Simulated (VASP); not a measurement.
# CdI2 (P-3m1) in VASP: single point with PBE

Aim: the single point of CdI2 with PBE.

All numbers are computed with VASP 6.6.1; they aren't measurements. Logs are shortened: lines on timing, memory, paths and dates and some standing lists are left out, and cuts for length are marked.

## Step 1: The cell of the first run

The structure is trigonal, space group P-3m1 (No. 164). Conventional cell: a = 4.247 Å, b = 4.247 Å, c = 6.895 Å, α = 90.00°, β = 90.00°, γ = 120.00°. Within 3.9 Å of Cd (site symmetry -3m) lie 6 I at 2.99 Å. Within 3.9 Å of I (site symmetry 3m) lie 3 Cd at 2.99 Å.

## Step 2: Single point, PBE

Contents of INCAR:

```
SYSTEM = CdI2
ALGO = Normal ; EDIFF = 1E-6
ENCUT = 500 ; GGA = PE
GGA_COMPAT = .False. ; ISIF = 2
ISMEAR = 0 ; LASPH = .True.
LCHARG = .False. ; LREAL = .False.
LWAVE = .False. ; NBANDS = 20
NELM = 120 ; PREC = Accurate
SIGMA = 0.01
```

Contents of KPOINTS:

```
k-points
0
Gamma
  3 3 2
  0 0 0
```

Contents of POSCAR:

```
CdI2
1.0
    4.2470087284      0.0000000000      0.0000000000
   -2.1235043642      3.6780174489      0.0000000000
    0.0000000000      0.0000000000      6.8950251473
Cd I
1 2
Direct
    0.0000000000      0.0000000000      0.0000000000
    0.3333333333      0.6666666667      0.2493934756
    0.6666666667      0.3333333333      0.7506065244
```

Potentials or basis: VASP PAW PBE potentials, release 64 (Cd, I).

Command:

```bash
$ cat potpaw_PBE.64/Cd/POTCAR potpaw_PBE.64/I/POTCAR > POTCAR
$ mpirun -np 1 vasp_std > vasp.out
```

OUTCAR:

```text
SYSTEM = CdI2
   EDIFF = 1E-6
   ENCUT = 500
   GGA = PE
   ISIF = 2
   ISMEAR = 0
   LASPH = .True.
   LREAL = .False.
   NELM = 120
   PREC = Accurate

 ion  position               nearest neighbor table
   1  0.000  0.000  0.000-   2 2.99   3 2.99   3 2.99   2 2.99   3 2.99   2 2.99
   2  0.333  0.667  0.249-   1 2.99   1 2.99   1 2.99
   3  0.667  0.333  0.751-   1 2.99   1 2.99   1 2.99

  LATTYP: Found a hexagonal cell.
 ALAT       =     4.2470087284
 C/A-ratio  =     1.6235015250

  Lattice vectors:

 A1 = (   4.2470087284,   0.0000000000,   0.0000000000)
 A2 = (  -2.1235043642,   3.6780174489,   0.0000000000)
 A3 = (   0.0000000000,   0.0000000000,   6.8950251473)

Analysis of symmetry for initial positions (statically):
=====================================================================
 Subroutine PRICEL returns:
 Original cell was already a primitive cell.

 Routine SETGRP: Setting up the symmetry group for a
 hexagonal supercell.

 Subroutine GETGRP returns: Found 12 space group operations
 (whereof 12 operations were pure point group operations)
 out of a pool of 24 trial point group operations.

The static configuration has the point symmetry D_3d.

Analysis of symmetry for dynamics (positions and initial velocities):
=====================================================================
 Subroutine PRICEL returns:
 Original cell was already a primitive cell.

 Routine SETGRP: Setting up the symmetry group for a
 hexagonal supercell.

 Subroutine GETGRP returns: Found 12 space group operations
 (whereof 12 operations were pure point group operations)
 out of a pool of 24 trial point group operations.

The dynamic configuration has the point symmetry D_3d.

 Subroutine INISYM returns: Found 12 space group operations
 (whereof 12 operations are pure point group operations),
 and found     1 'primitive' translations

----------------------------------------------------------------------------------------

                                     Primitive cell

  volume of cell :     107.7042

  direct lattice vectors                    reciprocal lattice vectors
     4.247008728  0.000000000  0.000000000     0.235459841  0.135942803  0.000000000
    -2.123504364  3.678017449  0.000000000     0.000000000  0.271885605  0.000000000
     0.000000000  0.000000000  6.895025147     0.000000000  0.000000000  0.145032103

  length of vectors
     4.247008728  4.247008728  6.895025147     0.271885605  0.271885605  0.145032103
[... 56 lines left out ...]
   ISTART =      0    job   : 0-new  1-cont  2-samecut
   ICHARG =      2    charge: 1-file 2-atom 10-const
   ISPIN  =      1    spin polarized calculation?
   LNONCOLLINEAR =      F non collinear calculations
   LSORBIT =      F    spin-orbit coupling
   LASPH  =      T    aspherical Exc in radial PAW
   ENCUT  =  500.0 eV  36.75 Ry    6.06 a.u.   7.74  7.74 12.57*2*pi/ulx,y,z
   NELM   =    120;   NELMIN=  2; NELMDL= -5     # of ELM steps
   EDIFF  = 0.1E-05   stopping-criterion for ELM
   LREAL  =      F    real-space projection
[... 7 lines left out ...]
   TEBEG  =    0.0;   TEEND  =   0.0 temperature during run
   PSTRESS=    0.0 pullay stress
   NELECT =      26.0000    total number of electrons
   NUPDOWN=      -1.0000    fix difference up-down
   EMIN   =  10.00;   EMAX   =-10.00  energy-range for DOS
   EFERMI =   0.00;   METHOD = LEGACY
   ISMEAR =     0;   SIGMA  =   0.01  broadening in eV -4-tet -1-fermi 0-gaus
   EFERMI_NEDOS =   21; number of points for ismear=-14 and -15
   IALGO  =     38    algorithm
   IMIX   =      4    mixing-type and parameters
     AMIX     =   0.40;   BMIX     =  1.00
     AMIX_MAG =   1.60;   BMIX_MAG =  1.00
  volume/ion in A,a.u.               =      35.90       242.27
  Fermi-wavevector in a.u.,A,eV,Ry     =   1.019346  1.926285 14.137359  1.039067
  Thomas-Fermi vector in A             =   2.152855
   LORBIT       =      0    0 simple, 1 ext, 2 COOP (PROOUT), +10 PAW based schemes
   GGA     = PE    functional components
   LHFCALC =     F    Hartree Fock is set to
   AEXX    =    0.0000 exact exchange contribution
   IVDW    =     0    specifies the selected vdW correction
   LEPSILON=     F    determine dielectric tensor
   LRPA    =     F    only Hartree local field effects (RPA)
 non-spin polarized calculation
 Gauss-broadening in eV      SIGMA  =   0.01
  energy-cutoff  :      500.00
  volume of cell :      107.70
 maximum number of plane-waves:      2786
 NGX is ok and might be reduce to    32

 number of electron      25.9999997 magnetization

 Free energy of the ion-electron system (eV)
  ---------------------------------------------------
  ext. energy  EPLUGINS =         0.00000000
  ---------------------------------------------------
  free energy    TOTEN  =        -5.35714516 eV

  energy without entropy =       -5.35714516  energy(sigma->0) =       -5.35714516

 E-fermi :   2.0320     XC(G=0):  -8.5257

 val. band max:        1.9850280486   @ k =   0.0000   0.0000   0.5000
 cond. band min:       4.4366487524   @ k =   0.0000   0.0000   0.0000
 fundamental gap:      2.4516207038
 Fermi energy:         2.0320451474

 k-point     1 :       0.0000    0.0000    0.0000
  band No.  band energies     occupation
      1     -10.1005      2.00000
      2      -9.4043      2.00000
      3      -5.6387      2.00000
      4      -5.6387      2.00000
      5      -5.5301      2.00000
      6      -5.4470      2.00000
[... 127 lines left out ...]
     19      11.0007      0.00000
     20      11.0007      0.00000

------------------------ aborting loop because EDIFF is reached ----------------------------------------

  FORCE on cell =-STRESS in cart. coord.  units (eV):
  Direction    XX          YY          ZZ          XY          YZ          ZX
  --------------------------------------------------------------------------------------
  -------------------------------------------------------------------------------------
  Total        1.7791224      1.7791224      1.0315217     -0.0000000      0.0000000      0.0000000
  in kB       26.4657146     26.4657146     15.3446211     -0.0000000      0.0000000      0.0000000
  external PRESSURE =      22.7586834 kB  Pullay stress =       0.0000000 kB

 VOLUME and BASIS-vectors are now :
 -----------------------------------------------------------------------------
  energy-cutoff  :      500.00
  volume of cell :      107.70
      direct lattice vectors                 reciprocal lattice vectors
     4.247008728  0.000000000  0.000000000     0.235459841  0.135942803  0.000000000
    -2.123504364  3.678017449  0.000000000     0.000000000  0.271885605  0.000000000
     0.000000000  0.000000000  6.895025147     0.000000000  0.000000000  0.145032103

 POSITION                                       TOTAL-FORCE (eV/Angst)
 -----------------------------------------------------------------------------------
      0.00000      0.00000      0.00000         0.000000      0.000000      0.000000
     -0.00000      2.45201      1.71957        -0.000000      0.000000      0.085605
      2.12350      1.22601      5.17545         0.000000      0.000000     -0.085605
 -----------------------------------------------------------------------------------
    total drift:                                0.000000     -0.000000      0.000000

  FREE ENERGIE OF THE ION-ELECTRON SYSTEM (eV)
  ---------------------------------------------------
  free  energy   TOTEN  =        -5.3571451551 eV

  energy  without entropy=       -5.3571451551  energy(sigma->0) =       -5.35714516
```

It took 12 s on 1 thread of Intel Xeon Platinum 8259CL at 2.50GHz (Skylake/Cascade Lake), shared host; peak memory 0.22 GiB.

Results:

```yaml
Free_energy: -5.3571 eV
Pressure: 2.3 GPa
Largest_force: 0.086 eV/Å
Band_gap_on_the_k_mesh: 2.45 eV (least direct gap 2.59 eV)
```

Forces on the atoms (eV/Å):
```
Cd   0.000  0.000  0.000
I    0.000  0.000  0.086
I    0.000  0.000 -0.086
```

Caveat: the k points lie up to 0.57 Å⁻¹ apart; spin-orbit coupling is left out, which moves the levels of the heavy elements; this functional lacks dispersion, which binds layers or chains, so the pressure and a relaxed spacing across them are unreliable. A k mesh can miss the band edges.
